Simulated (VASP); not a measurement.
# Pt (Fm-3m) in VASP: notebook

The runs below take Pt through elastic constants, vibrations by perturbation theory, band structure, with RPBE+D3(BJ), LDA, LAK.

All numbers are computed with VASP 6.6.1; they aren't measurements. Logs are shortened: lines on timing, memory, paths and dates and some standing lists are left out, and cuts for length are marked.

### 1 The cell of the first run

The structure is cubic, space group Fm-3m (No. 225). Conventional cell: a = 4.109 Å, b = 4.109 Å, c = 4.109 Å, α = 90.00°, β = 90.00°, γ = 90.00°. Within 3.8 Å of Pt (site symmetry m-3m) lie 12 Pt at 2.91 Å.

### 2 Elastic constants, RPBE+D3(BJ) (17.34 Å³/atom)

INCAR reads:

```
PREC = Accurate
ENCUT = 500
EDIFF = 1E-8
ISMEAR = -1
SIGMA = 0.1
LREAL = False
LASPH = True
NELM = 120
ALGO = Normal
ISIF = 3
LWAVE = False
LCHARG = False
GGA = RP
IVDW = 12
NBANDS = 11
IBRION = 6
NFREE = 2
POTIM = 0.015
NSW = 1
GGA_COMPAT = False
```

KPOINTS reads:

```
Automatic mesh
0
Gamma
  8 8 8
```

POSCAR reads:

```
Pt
1.0
    0.0000000000      2.0544144450      2.0544144450
    2.0544144450      0.0000000000      2.0544144450
    2.0544144450      2.0544144450      0.0000000000
Pt
1
Direct
    0.0000000000      0.0000000000      0.0000000000
```

Potentials or basis: VASP PAW PBE potentials, release 64 (Pt).

Launch:

```console
> cat potpaw_PBE.64/Pt/POTCAR > POTCAR
> mpirun -np 1 vasp_std > vasp.out
```

OUTCAR:

```text
PREC = Accurate
   ENCUT = 500
   EDIFF = 1E-8
   ISMEAR = -1
   LREAL = False
   LASPH = True
   NELM = 120
   ISIF = 3
   GGA = RP
   IVDW = 12
   IBRION = 6
   NFREE = 2
   POTIM = 0.015
   NSW = 1
 IVDW          = 12

 ion  position               nearest neighbor table
   1  0.000  0.000  0.000-

  LATTYP: Found a face centered cubic cell.
 ALAT       =     4.1088288900

  Lattice vectors:

 A1 = (   0.0000000000,   2.0544144450,   2.0544144450)
 A2 = (   2.0544144450,   0.0000000000,   2.0544144450)
 A3 = (   2.0544144450,   2.0544144450,   0.0000000000)

Analysis of symmetry for initial positions (statically):
=====================================================================
 Subroutine PRICEL returns:
 Original cell was already a primitive cell.

 Routine SETGRP: Setting up the symmetry group for a
 face centered cubic supercell.

 Subroutine GETGRP returns: Found 48 space group operations
 (whereof 48 operations were pure point group operations)
 out of a pool of 48 trial point group operations.

The static configuration has the point symmetry O_h .

Analysis of symmetry for dynamics (positions and initial velocities):
=====================================================================
 Subroutine PRICEL returns:
 Original cell was already a primitive cell.

 Routine SETGRP: Setting up the symmetry group for a
 face centered cubic supercell.

 Subroutine GETGRP returns: Found 48 space group operations
 (whereof 48 operations were pure point group operations)
 out of a pool of 48 trial point group operations.

The dynamic configuration has the point symmetry O_h .

 Subroutine INISYM returns: Found 48 space group operations
 (whereof 48 operations are pure point group operations),
 and found     1 'primitive' translations

----------------------------------------------------------------------------------------

                                     Primitive cell

  volume of cell :      17.3418

  direct lattice vectors                    reciprocal lattice vectors
     0.000000000  2.054414445  2.054414445    -0.243378351  0.243378351  0.243378351
     2.054414445  0.000000000  2.054414445     0.243378351 -0.243378351  0.243378351
     2.054414445  2.054414445  0.000000000     0.243378351  0.243378351 -0.243378351

  length of vectors
     2.905380771  2.905380771  2.905380771     0.421543669  0.421543669  0.421543669

  position of ions in fractional coordinates (direct lattice)
     0.000000000  0.000000000  0.000000000

  ion indices of the primitive-cell ions
   primitive index   ion index
                 1           1

----------------------------------------------------------------------------------------

 KPOINTS: Automatic mesh

Automatic generation of k-mesh.
 Grid dimensions read from file:
 generate k-points for:    8    8    8

 Generating k-lattice:

  Cartesian coordinates                     Fractional coordinates (reciprocal lattice)
    -0.030422294  0.030422294  0.030422294     0.125000000  0.000000000  0.000000000
     0.030422294 -0.030422294  0.030422294     0.000000000  0.125000000  0.000000000
     0.030422294  0.030422294 -0.030422294     0.000000000  0.000000000  0.125000000

  Length of vectors
     0.052692959  0.052692959  0.052692959

  Shift w.r.t. Gamma in fractional coordinates (k-lattice)
     0.000000000  0.000000000  0.000000000

 Subroutine IBZKPT returns following result:
 ===========================================

[... 67 lines left out ...]
     AMIX_MAG =   1.60;   BMIX_MAG =  1.00
  volume/ion in A,a.u.               =      17.34       117.03
  Fermi-wavevector in a.u.,A,eV,Ry     =   1.362626  2.574990 25.262624  1.856750
  Thomas-Fermi vector in A             =   2.489100
   LORBIT       =      0    0 simple, 1 ext, 2 COOP (PROOUT), +10 PAW based schemes
   GGA     = RP    functional components
   LHFCALC =     F    Hartree Fock is set to
   AEXX    =    0.0000 exact exchange contribution
   IVDW    =    12    specifies the selected vdW correction
   LEPSILON=     F    determine dielectric tensor
   LRPA    =     F    only Hartree local field effects (RPA)
 finite differences with symmetry
 non-spin polarized calculation
  energy-cutoff  :      500.00
  volume of cell :       17.34
 maximum number of plane-waves:       459
 NGX is ok and might be reduce to    24
   NGX = 11   NGY = 11   NGZ = 11

--------------------------------------- Ionic step        1  -------------------------------------------

 number of electron      10.0000001 magnetization

 Free energy of the ion-electron system (eV)
  ---------------------------------------------------
  ext. energy  EPLUGINS =         0.00000000
  ---------------------------------------------------
  free energy    TOTEN  =        -5.39559566 eV

  energy without entropy =       -5.32288627  energy(sigma->0) =       -5.35924096

------------------------ aborting loop because EDIFF is reached ----------------------------------------

 Edisp (eV)   -3.69082

 E8    (eV) :    -2.5015
[... 102 lines left out ...]
  FREE ENERGIE OF THE ION-ELECTRON SYSTEM (eV)
  ---------------------------------------------------
  free  energy   TOTEN  =        -9.1757190488 eV

  energy  without entropy=       -9.1044606089  energy(sigma->0) =       -9.14008983

[... ionic steps 4 to 12 ...]

--------------------------------------- Ionic step       13  -------------------------------------------

 number of electron      10.0000001 magnetization

------------------------ aborting loop because EDIFF is reached ----------------------------------------
[... 73 lines left out ...]
--------------------------------------- Ionic step       15  -------------------------------------------

 number of electron      10.0000001 magnetization

 Free energy of the ion-electron system (eV)
  ---------------------------------------------------
  ext. energy  EPLUGINS =         0.00000000
  ---------------------------------------------------
  free energy    TOTEN  =        -5.39559554 eV

  energy without entropy =       -5.32288615  energy(sigma->0) =       -5.35924085

 E-fermi :   8.8107     XC(G=0): -12.5977

 val. band max:        8.7019728798   @ k =   0.3750   0.2500   0.0000
 cond. band min:       8.8167395967   @ k =   0.5000   0.5000   0.0000
 fundamental gap:      0.1147667169
 Fermi energy:         8.8107131548

 k-point     1 :       0.0000    0.0000    0.0000
  band No.  band energies     occupation
      1       0.1621      2.00000
      2       5.8437      2.00000
      3       5.8437      2.00000
      4       5.8437      2.00000
      5       7.5361      1.99999
      6       7.5361      1.99999
      7      23.7673      0.00000
      8      27.9778      0.00000
      9      27.9778      0.00000
     10      27.9778      0.00000
     11      32.8274      0.00000
[... 309 lines left out ...]
 k-point    24 :      -0.3750    0.2500    0.1250
  band No.  band energies     occupation
      1       3.9855      2.00000
      2       5.0600      2.00000
      3       6.1628      2.00000
      4       6.7389      2.00000
      5       8.6855      1.55543
      6      12.9712      0.00000
      7      13.5947      0.00000
      8      22.3265      0.00000
      9      23.1105      0.00000
     10      27.2450      0.00000
     11      33.5226      0.00000

 [... further k-points ...]

------------------------ aborting loop because EDIFF is reached ----------------------------------------

 Edisp (eV)   -3.69082

 E8    (eV) :    -2.5015
[... 24 lines left out ...]
  FREE ENERGIE OF THE ION-ELECTRON SYSTEM (eV)
  ---------------------------------------------------
  free  energy   TOTEN  =        -9.0864172753 eV

  energy  without entropy=       -9.0137078788  energy(sigma->0) =       -9.05006258

 INTERNAL STRAIN TENSORS FROM STRAINED CELLS
 ============================================

 INTERNAL STRAIN TENSOR FOR ION    1 for displacements in x,y,z  (eV/Angst):
          X           Y           Z          XY          YZ          ZX
  --------------------------------------------------------------------------------
  x    -0.00000     0.00000    -0.00000    -0.00000     0.00000    -0.00000
  y     0.00000     0.00000     0.00000    -0.00000     0.00000    -0.00000
  z    -0.00000    -0.00000     0.00000     0.00000    -0.00000     0.00000

 INTERNAL STRAIN TENSORS FROM DISPLACED ATOMS
 ============================================

 INTERNAL STRAIN TENSOR FOR ION    1 for displacements in x,y,z  (eV/Angst):
          X           Y           Z          XY          YZ          ZX
  --------------------------------------------------------------------------------
  x     0.00000     0.00000     0.00000     0.00000     0.00000     0.00000
  y     0.00000     0.00000     0.00000     0.00000     0.00000     0.00000
  z     0.00000     0.00000     0.00000     0.00000     0.00000     0.00000

 Eigenvectors and eigenvalues of the dynamical matrix
 ----------------------------------------------------

   1 f/i=    0.000000 THz     0.000000 2PiTHz    0.000000 cm-1     0.000000 meV
             X         Y         Z           dx          dy          dz
      0.000000  0.000000  0.000000     0.811804   -0.583929    0.000000

   2 f/i=    0.000000 THz     0.000000 2PiTHz    0.000000 cm-1     0.000000 meV
             X         Y         Z           dx          dy          dz
      0.000000  0.000000  0.000000    -0.583929   -0.811804    0.000000

   3 f/i=    0.000000 THz     0.000000 2PiTHz    0.000000 cm-1     0.000000 meV
             X         Y         Z           dx          dy          dz
      0.000000  0.000000  0.000000     0.000000    0.000000    1.000000

--------------------------------------------------------------------------------------------------------

 ELASTIC MODULI CONTR FROM IONIC RELAXATION (kBar)
 Direction    XX          YY          ZZ          XY          YZ          ZX
 --------------------------------------------------------------------------------
 XX           0.0000      0.0000      0.0000      0.0000      0.0000      0.0000
 YY           0.0000      0.0000      0.0000      0.0000      0.0000      0.0000
 ZZ           0.0000      0.0000      0.0000      0.0000      0.0000      0.0000
 XY           0.0000      0.0000      0.0000      0.0000      0.0000      0.0000
 YZ           0.0000      0.0000      0.0000      0.0000      0.0000      0.0000
 ZX           0.0000      0.0000      0.0000      0.0000      0.0000      0.0000
 --------------------------------------------------------------------------------

 TOTAL ELASTIC MODULI (kBar)
 Direction    XX          YY          ZZ          XY          YZ          ZX
 --------------------------------------------------------------------------------
 XX        1946.5271    995.4315    995.4315      0.0000     -0.0000      0.0000
 YY         995.4315   1946.5271    995.4315      0.0000     -0.0000      0.0000
 ZZ         995.4315    995.4315   1946.5271     -0.0000      0.0000      0.0000
 XY           0.0000      0.0000     -0.0000    616.6168      0.0000     -0.0000
 YZ          -0.0000     -0.0000      0.0000      0.0000    616.6168      0.0000
 ZX           0.0000      0.0000      0.0000     -0.0000      0.0000    616.6168
 --------------------------------------------------------------------------------
```

Run time: 62 s. Hardware: 1 thread of Intel Xeon 6975P-C (Granite Rapids), shared host; peak memory 0.2 GiB.

What came out:

```yaml
Elastic_constants_C11_C12_C44: 139, 43, 62 GPa
Voigt_bulk_modulus: 75 GPa
Dispersion_energy_per_atom: -3.691 eV
```

Elastic tensor in Voigt notation (GPa, in the Cartesian axes of the cell as first typed):
```
139  43  43   0   0   0
 43 139  43   0   0   0
 43  43 139   0   0   0
  0   0   0  62   0   0
  0   0   0   0  62   0
  0   0   0   0   0  62
```

Clamped-ion elastic tensor (GPa):
```
139  43  43   0   0   0
 43 139  43   0   0   0
 43  43 139   0   0   0
  0   0   0  62   0   0
  0   0   0   0  62   0
  0   0   0   0   0  62
```

Note on the elastic constants: the cell is under a tension of 56.1 GPa (a pressure of −56.1 GPa), the mean of the first three numbers on OUTCAR's first "in kB" line. VASP's IBRION = 6 tables leave the pressure out of the nine constants of the upper-left block (C11, C12, …, C33). This is a convention, and it matters only for a stressed cell: the moduli and the test of stability need the slopes of stress against strain, which include it. So 56.1 GPa was taken from those nine, and the others, such as C44, are unchanged. That makes C11 139 GPa in place of 195, and the Voigt bulk modulus 75 GPa in place of 131. The table in the OUTCAR excerpt is as VASP printed it.

Caveat: the cell is under stress, which shifts elastic constants; the PAW data sets were made with another functional, which shifts forces and pressure a little; spin-orbit coupling is left out, which moves the levels of the heavy elements.

### 3 Vibrations by perturbation theory, LDA

This run uses another cell than the first one, of 15.08 Å³/atom.

INCAR reads:

```
SYSTEM = Pt
  PREC = Accurate
  ENCUT = 500
  EDIFF = 1E-8
  ISMEAR = -1
  SIGMA = 0.05
  LREAL = .False.
  LASPH = .True.
  NELM = 120
  ALGO = Normal
  ISIF = 2
  LWAVE = .False.
  LCHARG = .True.
  IBRION = 8
  NSW = 1
  GGA_COMPAT = .False.
```

KPOINTS reads:

```
regular mesh
0
Gamma
  10 10 10
  0 0 0
```

POSCAR reads:

```
Pt
1.0
    0.0000000000      1.9609000000      1.9609000000
    1.9609000000      0.0000000000      1.9609000000
    1.9609000000      1.9609000000      0.0000000000
Pt
1
Direct
    0.0000000000      0.0000000000      0.0000000000
```

Potentials or basis: VASP PAW LDA potentials, release 64 (Pt).

Launch:

```console
> cat potpaw_LDA.64/Pt/POTCAR > POTCAR
> mpirun -np 1 vasp_std > vasp.out
```

OUTCAR:

```text
SYSTEM = Pt
   PREC = Accurate
   ENCUT = 500
   EDIFF = 1E-8
   ISMEAR = -1
   LREAL = .False.
   LASPH = .True.
   NELM = 120
   ISIF = 2
   IBRION = 8
   NSW = 1

 ion  position               nearest neighbor table
   1  0.000  0.000  0.000-

  LATTYP: Found a face centered cubic cell.
 ALAT       =     3.9218000000

  Lattice vectors:

 A1 = (   0.0000000000,   1.9609000000,   1.9609000000)
 A2 = (   1.9609000000,   0.0000000000,   1.9609000000)
 A3 = (   1.9609000000,   1.9609000000,   0.0000000000)
[... 525 lines left out ...]
  y     0.00000     0.00000     0.00000     0.00000     0.00000     0.00000
  z     0.00000     0.00000     0.00000     0.00000     0.00000     0.00000

 SECOND DERIVATIVES (NOT SYMMETRIZED)
 ------------------------------------
               1X          1Y          1Z
  1X    -0.001514    0.000000    0.000000
  1Y     0.000000   -0.001514    0.000000
  1Z     0.000000    0.000000   -0.001514

 Eigenvectors and eigenvalues of the dynamical matrix
 ----------------------------------------------------

   1 f  =    0.043552 THz     0.273645 2PiTHz    1.452737 cm-1     0.180116 meV
             X         Y         Z           dx          dy          dz
      0.000000  0.000000  0.000000     1.000000    0.000000    0.000000

   2 f  =    0.043552 THz     0.273645 2PiTHz    1.452737 cm-1     0.180116 meV
             X         Y         Z           dx          dy          dz
      0.000000  0.000000  0.000000     0.000000    1.000000    0.000000

   3 f  =    0.043552 THz     0.273645 2PiTHz    1.452737 cm-1     0.180116 meV
             X         Y         Z           dx          dy          dz
      0.000000  0.000000  0.000000     0.000000    0.000000    1.000000

--------------------------------------------------------------------------------------------------------

 ELASTIC MODULI CONTR FROM IONIC RELAXATION (kBar)
 Direction    XX          YY          ZZ          XY          YZ          ZX
 --------------------------------------------------------------------------------
 XX           0.0000      0.0000      0.0000      0.0000      0.0000      0.0000
 YY           0.0000      0.0000      0.0000      0.0000      0.0000      0.0000
 ZZ           0.0000      0.0000      0.0000      0.0000      0.0000      0.0000
 XY           0.0000      0.0000      0.0000      0.0000      0.0000      0.0000
 YZ           0.0000      0.0000      0.0000      0.0000      0.0000      0.0000
 ZX           0.0000      0.0000      0.0000      0.0000      0.0000      0.0000
 --------------------------------------------------------------------------------
```

OSZICAR:

```text
N       E                     dE             d eps       ncg     rms          rms(c)
DAV:   1     0.361306049029E+02    0.36131E+02   -0.54767E+03   886   0.100E+03
DAV:   2    -0.751344210729E+01   -0.43644E+02   -0.41812E+02   893   0.186E+02
DAV:   3    -0.792565761634E+01   -0.41222E+00   -0.40641E+00   970   0.184E+01
DAV:   4    -0.792700466097E+01   -0.13470E-02   -0.13460E-02   999   0.114E+00
[... 21 lines left out ...]
RMM:   7    -0.226215755513E+00    0.33866E-05   -0.33806E-08  3234   0.162E-03    0.305E-04
RMM:   8    -0.226213730373E+00    0.20251E-05   -0.15928E-08  3160   0.705E-04    0.253E-05
RMM:   9    -0.226213895123E+00   -0.16475E-06   -0.99433E-09  3297   0.161E-04    0.333E-06
RMM:  10    -0.226213881278E+00    0.13845E-07   -0.10312E-08  3237   0.676E-05    0.177E-06
RMM:  11    -0.226213885457E+00   -0.41789E-08   -0.90910E-09  3088   0.649E-05    0.448E-07
 Linear response finished
```

Wall time 40 s (1 thread of Intel Xeon 8259CL, shared host); peak memory 0.15 GiB.

Caveat: the cell stands under pressure or tension, which shifts response properties; spin-orbit coupling is left out, which moves the levels of the heavy elements.

[end of part 1 of 2]
